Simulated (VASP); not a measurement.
# SnGeP6 (P-3m1) in VASP: single point with PBE

Aim: the single point of SnGeP6 with PBE.

All numbers are computed with VASP 6.6.1; they aren't measurements. Logs are shortened: lines on timing, memory, paths and dates and some standing lists are left out, and cuts for length are marked.

## Step 1: The cell of the first run

Symmetry: P-3m1, No. 164, trigonal system. The conventional cell has a = 5.580 Å, b = 5.580 Å, c = 9.356 Å, α = 90.00°, β = 90.00°, γ = 120.00°. Within 3.7 Å of Sn (site symmetry -3m) lie 6 P at 2.78 Å. Ge (site symmetry -3m) has 6 P at 2.57 Å within 3.4 Å. P (site symmetry m) has 2 P at 2.23 Å and 1 Ge at 2.57 Å and 1 Sn at 2.78 Å within 3.0 Å.

The cell was generated, and may not be a known phase.

## Step 2: Single point, PBE

INCAR

```
SYSTEM = SnGeP6
ALGO = Normal ; EDIFF = 1E-6
ENCUT = 500 ; GGA = PE
GGA_COMPAT = .FALSE. ; ISIF = 2
ISMEAR = 0 ; LASPH = .TRUE.
LCHARG = .TRUE. ; LELF = .TRUE.
LREAL = .FALSE. ; LVHAR = .TRUE.
LWAVE = .FALSE. ; NBANDS = 39
NELM = 120 ; PREC = Accurate
SIGMA = 0.2
```

KPOINTS

```
k-points
0
G
  4 4 2
  0 0 0
```

POSCAR

```
SnGeP6
1.0
    5.5801829595      0.0000000000      0.0000000000
   -2.7900914798      4.8325802007      0.0000000000
    0.0000000000      0.0000000000      9.3562931972
Sn Ge P
1 1 6
Direct
    0.0000000000      0.0000000000      0.0000000000
    0.0000000000      0.0000000000      0.5000000000
    0.8665855964      0.1334144036      0.7371924380
    0.8665855964      0.7331711928      0.7371924380
    0.2668288072      0.1334144036      0.7371924380
    0.1334144036      0.8665855964      0.2628075620
    0.7331711928      0.8665855964      0.2628075620
    0.1334144036      0.2668288072      0.2628075620
```

Potentials or basis: VASP PAW PBE potentials, release 64 (Sn_d, Ge_d, P).

Started as:

```
> cat potpaw_PBE.64/Sn_d/POTCAR potpaw_PBE.64/Ge_d/POTCAR potpaw_PBE.64/P/POTCAR > POTCAR
> mpirun -np 1 vasp_std > vasp.out
```

OUTCAR:

```text
SYSTEM = SnGeP6
   EDIFF = 1E-6
   ENCUT = 500
   GGA = PE
   ISIF = 2
   ISMEAR = 0
   LASPH = .TRUE.
   LREAL = .FALSE.
   NELM = 120
   PREC = Accurate

 ion  position               nearest neighbor table
   1  0.000  0.000  0.000-   5 2.78   7 2.78   4 2.78   8 2.78   3 2.78   6 2.78
   2  0.000  0.000  0.500-   5 2.57   7 2.57   4 2.57   8 2.57   3 2.57   6 2.57
   3  0.867  0.133  0.737-   5 2.23   4 2.23   2 2.57   1 2.78
   4  0.867  0.733  0.737-   5 2.23   3 2.23   2 2.57   1 2.78
   5  0.267  0.133  0.737-   4 2.23   3 2.23   2 2.57   1 2.78
   6  0.133  0.867  0.263-   7 2.23   8 2.23   2 2.57   1 2.78
   7  0.733  0.867  0.263-   8 2.23   6 2.23   2 2.57   1 2.78
   8  0.133  0.267  0.263-   7 2.23   6 2.23   2 2.57   1 2.78

  LATTYP: Found a hexagonal cell.
 ALAT       =     5.5801829595
 C/A-ratio  =     1.6767000769

  Lattice vectors:

 A1 = (   5.5801829595,   0.0000000000,   0.0000000000)
 A2 = (  -2.7900914798,   4.8325802007,   0.0000000000)
 A3 = (   0.0000000000,   0.0000000000,   9.3562931972)

Analysis of symmetry for initial positions (statically):
=====================================================================
 Subroutine PRICEL returns:
 Original cell was already a primitive cell.

 Routine SETGRP: Setting up the symmetry group for a
 hexagonal supercell.

 Subroutine GETGRP returns: Found 12 space group operations
 (whereof 12 operations were pure point group operations)
 out of a pool of 24 trial point group operations.

The static configuration has the point symmetry D_3d.

Analysis of symmetry for dynamics (positions and initial velocities):
=====================================================================
 Subroutine PRICEL returns:
 Original cell was already a primitive cell.

 Routine SETGRP: Setting up the symmetry group for a
 hexagonal supercell.

 Subroutine GETGRP returns: Found 12 space group operations
 (whereof 12 operations were pure point group operations)
 out of a pool of 24 trial point group operations.

The dynamic configuration has the point symmetry D_3d.

 Subroutine INISYM returns: Found 12 space group operations
 (whereof 12 operations are pure point group operations),
 and found     1 'primitive' translations

----------------------------------------------------------------------------------------

                                     Primitive cell

  volume of cell :     252.3082

  direct lattice vectors                    reciprocal lattice vectors
     5.580182960  0.000000000  0.000000000     0.179205594  0.103464398  0.000000000
    -2.790091480  4.832580201  0.000000000     0.000000000  0.206928795  0.000000000
     0.000000000  0.000000000  9.356293197     0.000000000  0.000000000  0.106879934

  length of vectors
     5.580182960  5.580182960  9.356293197     0.206928795  0.206928795  0.106879934

  position of ions in fractional coordinates (direct lattice)
     0.000000000  0.000000000  0.000000000
     0.000000000  0.000000000  0.500000000
     0.866585596  0.133414404  0.737192438
     0.866585596  0.733171193  0.737192438
     0.266828807  0.133414404  0.737192438
     0.133414404  0.866585596  0.262807562
     0.733171193  0.866585596  0.262807562
     0.133414404  0.266828807  0.262807562

  ion indices of the primitive-cell ions
   primitive index   ion index
                 1           1
                 2           2
                 3           3
                 4           4
                 5           5
                 6           6
                 7           7
                 8           8

----------------------------------------------------------------------------------------

 KPOINTS: k-points

Automatic generation of k-mesh.
 Grid dimensions read from file:
 generate k-points for:    4    4    2

 Generating k-lattice:

  Cartesian coordinates                     Fractional coordinates (reciprocal lattice)
     0.044801398  0.025866099  0.000000000     0.250000000  0.000000000  0.000000000
     0.000000000  0.051732199  0.000000000     0.000000000  0.250000000  0.000000000
     0.000000000  0.000000000  0.053439967     0.000000000  0.000000000  0.500000000

  Length of vectors
     0.051732199  0.051732199  0.053439967

  Shift w.r.t. Gamma in fractional coordinates (k-lattice)
     0.000000000  0.000000000  0.000000000

 Subroutine IBZKPT returns following result:
 ===========================================

 Found      8 irreducible k-points:

 Following reciprocal coordinates:
            Coordinates               Weight
  0.000000  0.000000  0.000000      1.000000
  0.250000 -0.000000  0.000000      6.000000
  0.500000 -0.000000  0.000000      3.000000
  0.250000  0.250000  0.000000      6.000000
  0.000000  0.000000  0.500000      1.000000
  0.250000 -0.000000  0.500000      6.000000
  0.500000 -0.000000  0.500000      3.000000
  0.250000  0.250000  0.500000      6.000000
   k-points           NKPTS =      8   k-points in BZ     NKDIM =      8   number of bands    NBANDS=     39
   number of dos      NEDOS =    301   number of ions     NIONS =      8
   total plane-waves  NPLWV = 123480
   dimension x,y,z NGX =    42 NGY =   42 NGZ =   70
   dimension x,y,z NGXF=    84 NGYF=   84 NGZF=  140
   ions per type =               1   1   6
   NGX,Y,Z   is equivalent  to a cutoff of  12.51, 12.51, 12.44 a.u.
   NGXF,Y,Z  is equivalent  to a cutoff of  25.03, 25.03, 24.88 a.u.
 SYSTEM =  SnGeP6
   PREC   = accura    normal or accurate (medium, high low for compatibility)
   ISTART =      0    job   : 0-new  1-cont  2-samecut
   ICHARG =      2    charge: 1-file 2-atom 10-const
   ISPIN  =      1    spin polarized calculation?
   LNONCOLLINEAR =      F non collinear calculations
   LSORBIT =      F    spin-orbit coupling
   LASPH  =      T    aspherical Exc in radial PAW
   ENCUT  =  500.0 eV  36.75 Ry    6.06 a.u.  10.17 10.17 17.06*2*pi/ulx,y,z
   NELM   =    120;   NELMIN=  2; NELMDL= -5     # of ELM steps
   EDIFF  = 0.1E-05   stopping-criterion for ELM
   LREAL  =      F    real-space projection
   EDIFFG = 0.1E-04   stopping-criterion for IOM
   NSW    =      0    number of steps for IOM
   IBRION =     -1    ionic relax: 0-MD 1-quasi-New 2-CG
   NFREE  =      0    steps in history (QN), initial steepest desc. (CG)
   ISIF   =      2    stress and relaxation
   ISYM   =      2    0-nonsym 1-usesym 2-fastsym
   POTIM  = 0.5000    time-step for ionic-motion
   TEBEG  =    0.0;   TEEND  =   0.0 temperature during run
   PSTRESS=    0.0 pullay stress
   NELECT =      58.0000    total number of electrons
   NUPDOWN=      -1.0000    fix difference up-down
   EMIN   =  10.00;   EMAX   =-10.00  energy-range for DOS
   EFERMI =   0.00;   METHOD = LEGACY
   ISMEAR =     0;   SIGMA  =   0.20  broadening in eV -4-tet -1-fermi 0-gaus
   EFERMI_NEDOS =   21; number of points for ismear=-14 and -15
   IALGO  =     38    algorithm
   IMIX   =      4    mixing-type and parameters
     AMIX     =   0.40;   BMIX     =  1.00
     AMIX_MAG =   1.60;   BMIX_MAG =  1.00
  volume/ion in A,a.u.               =      31.54       212.83
  Fermi-wavevector in a.u.,A,eV,Ry     =   1.002860  1.895131 13.683767  1.005729
  Thomas-Fermi vector in A             =   2.135375
   LORBIT       =      0    0 simple, 1 ext, 2 COOP (PROOUT), +10 PAW based schemes
   GGA     = PE    functional components
   LHFCALC =     F    Hartree Fock is set to
   AEXX    =    0.0000 exact exchange contribution
   IVDW    =     0    specifies the selected vdW correction
   LEPSILON=     F    determine dielectric tensor
   LRPA    =     F    only Hartree local field effects (RPA)
 non-spin polarized calculation
 Gauss-broadening in eV      SIGMA  =   0.20
  energy-cutoff  :      500.00
  volume of cell :      252.31
 maximum number of plane-waves:      6425
 NGX is ok and might be reduce to    42

 number of electron      57.9999999 magnetization

 Free energy of the ion-electron system (eV)
  ---------------------------------------------------
  ext. energy  EPLUGINS =         0.00000000
  ---------------------------------------------------
  free energy    TOTEN  =       -38.28078595 eV

  energy without entropy =      -38.23060314  energy(sigma->0) =      -38.25569455

 E-fermi :   2.1129     XC(G=0):  -7.5814

 val. band max:        2.0092822889   @ k =   0.2500  -0.0000   0.0000
 cond. band min:       2.1643991474   @ k =   0.2500   0.2500   0.0000
 fundamental gap:      0.1551168586
 Fermi energy:         2.1128914420

 k-point     1 :       0.0000    0.0000    0.0000
  band No.  band energies     occupation
      1     -22.2795      2.00000
      2     -22.2556      2.00000
      3     -22.2556      2.00000
      4     -22.2238      2.00000
      5     -22.2238      2.00000
      6     -19.1295      2.00000
[... 31 lines left out ...]
     38       6.8480      0.00000
     39       6.9109      0.00000

 k-point     2 :       0.2500   -0.0000    0.0000
  band No.  band energies     occupation
      1     -22.2795      2.00000
      2     -22.2556      2.00000
      3     -22.2556      2.00000
      4     -22.2238      2.00000
      5     -22.2237      2.00000
      6     -19.1294      2.00000
[... 31 lines left out ...]
     38       6.2729      0.00000
     39       7.1436      0.00000

 k-point     3 :       0.5000   -0.0000    0.0000
  band No.  band energies     occupation
      1     -22.2795      2.00000
      2     -22.2557      2.00000
      3     -22.2556      2.00000
      4     -22.2238      2.00000
      5     -22.2237      2.00000
      6     -19.1293      2.00000
[... 160 lines left out ...]
 k-point     7 :       0.5000   -0.0000    0.5000
  band No.  band energies     occupation
      1     -22.2795      2.00000
      2     -22.2556      2.00000
      3     -22.2556      2.00000
      4     -22.2238      2.00000
      5     -22.2237      2.00000
      6     -19.1293      2.00000
[... 31 lines left out ...]
     38       6.3531      0.00000
     39       7.1432      0.00000

 k-point     8 :       0.2500    0.2500    0.5000
  band No.  band energies     occupation
      1     -22.2795      2.00000
      2     -22.2556      2.00000
      3     -22.2556      2.00000
      4     -22.2238      2.00000
      5     -22.2237      2.00000
      6     -19.1293      2.00000
[... 31 lines left out ...]
     38       6.0332      0.00000
     39       6.3201      0.00000

------------------------ aborting loop because EDIFF is reached ----------------------------------------

  FORCE on cell =-STRESS in cart. coord.  units (eV):
  Direction    XX          YY          ZZ          XY          YZ          ZX
  --------------------------------------------------------------------------------------
  -------------------------------------------------------------------------------------
  Total        0.5415928      0.5415928     -0.1914503     -0.0000000     -0.0000000     -0.0000000
  in kB        3.4391581      3.4391581     -1.2157248     -0.0000000     -0.0000000     -0.0000000
  external PRESSURE =       1.8875305 kB  Pullay stress =       0.0000000 kB

 VOLUME and BASIS-vectors are now :
 -----------------------------------------------------------------------------
  energy-cutoff  :      500.00
  volume of cell :      252.31
      direct lattice vectors                 reciprocal lattice vectors
     5.580182960  0.000000000  0.000000000     0.179205594  0.103464398  0.000000000
    -2.790091480  4.832580201  0.000000000     0.000000000  0.206928795  0.000000000
     0.000000000  0.000000000  9.356293197     0.000000000  0.000000000  0.106879934

 POSITION                                       TOTAL-FORCE (eV/Angst)
 -----------------------------------------------------------------------------------
      0.00000      0.00000      0.00000        -0.000000      0.000000      0.000000
      0.00000      0.00000      4.67815        -0.000000      0.000000      0.000000
      4.46347      0.64474      6.89739         0.119412     -0.068942      0.011889
      2.79009      3.54311      6.89739        -0.000000      0.137885      0.011889
      1.11672      0.64474      6.89739        -0.119412     -0.068942      0.011889
     -1.67338      4.18784      2.45890        -0.119412      0.068942     -0.011889
      1.67338      4.18784      2.45890         0.119412      0.068942     -0.011889
     -0.00000      1.28947      2.45890         0.000000     -0.137885     -0.011889
 -----------------------------------------------------------------------------------
    total drift:                                0.000000      0.000000      0.000000

  FREE ENERGIE OF THE ION-ELECTRON SYSTEM (eV)
  ---------------------------------------------------
  free  energy   TOTEN  =       -38.2807859503 eV

  energy  without entropy=      -38.2306031421  energy(sigma->0) =      -38.25569455
```

Run time: 100 s. Hardware: 1 thread of Intel Xeon 8481C, shared host; peak memory 0.37 GiB.

What came out:

| Quantity | Value |
| --- | --- |
| Free energy | -38.2808 eV |
| Pressure | 0.2 GPa |
| Largest force | 0.138 eV/Å |
| Band gap on the k mesh | zero (bands 29 and 30 overlap by 1.47 eV) |

Forces on the atoms (eV/Å):
```
Sn   0.000  0.000  0.000
Ge   0.000  0.000  0.000
P    0.119 -0.069  0.012
P    0.000  0.138  0.012
P   -0.119 -0.069  0.012
P   -0.119  0.069 -0.012
P    0.119  0.069 -0.012
P    0.000 -0.138 -0.012
```

Caveat: spin-orbit coupling is left out, which moves the levels of the heavy elements.

The gap in the log of VASP goes by the Fermi energy; the results here count the filled bands.